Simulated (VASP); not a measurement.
# CdSe: single point with PBE-based screened hybrid with 10 % exact exchange

CdSe:

```
CELL_PARAMETERS angstrom
4.01935 0.00000 0.00000
-2.00968 3.48086 0.00000
0.00000 0.00000 6.65873
ATOMIC_POSITIONS crystal
Cd 0.00000 0.00000 0.00000
Cd 0.00000 0.00000 0.50000
Se 0.33333 0.66667 0.25000
Se 0.66667 0.33333 0.75000
```

* Program: VASP 6.6.1
* Task: single point
* Functional: PBE-based screened hybrid with 10 % exact exchange
* Potentials or basis: VASP PAW PBE potentials, release 64 (Cd, Se)
* Cutoff: 520 eV
* k mesh: 6 × 6 × 2
* Occupations: fermi-dirac, width 0.02 eV
* Spin: no spin polarisation
* Dipole correction: no
* Grid for exact exchange (PRECFOCK): Normal
* Share of exact exchange: 0.1
* Further INCAR settings: ALGO = Normal; EDIFF = 1e-06; NBANDS = 26
* Screening parameter: 0.3 1/Å

```yaml
Pressure: 1.4 GPa
Band_gap_on_the_k_mesh: 0.18 eV (least direct gap 0.22 eV)
```

Stress tensor (GPa, compression positive):
```
1.46 0.00 0.00
0.00 1.46 0.00
0.00 0.00 1.27
```

Levels at points of the mesh, in eV from the valence-band top:
```tsv
k point	band 15	band 16	band 17	band 18	band 19	band 20	band 21	band 22
(0.00, 0.00, 0.00)	-0.69	-0.69	-0.04	-0.04	0.18	3.10	6.43	6.43
(0.50, 0.00, 0.00)	-3.15	-2.15	-1.75	-0.07	2.33	3.45	3.51	5.56
(0.00, 0.00, 0.50)	-0.34	-0.34	-0.34	-0.34	2.77	2.77	6.70	6.70
(0.50, 0.00, 0.50)	-1.43	-1.43	-1.26	-1.26	1.85	1.85	5.59	5.59
```

Run time: 44 min on 2 MPI ranks on Intel(R) Xeon(R) Platinum 8259CL CPU @ 2.50GHz (Skylake/Cascade Lake), with other jobs on the host, peak memory 0.35 GiB a rank.

Caveat: the k points lie up to 0.47 Å⁻¹ apart; the PAW data sets were made with another functional, which shifts forces and pressure a little. A k mesh can miss the band edges.
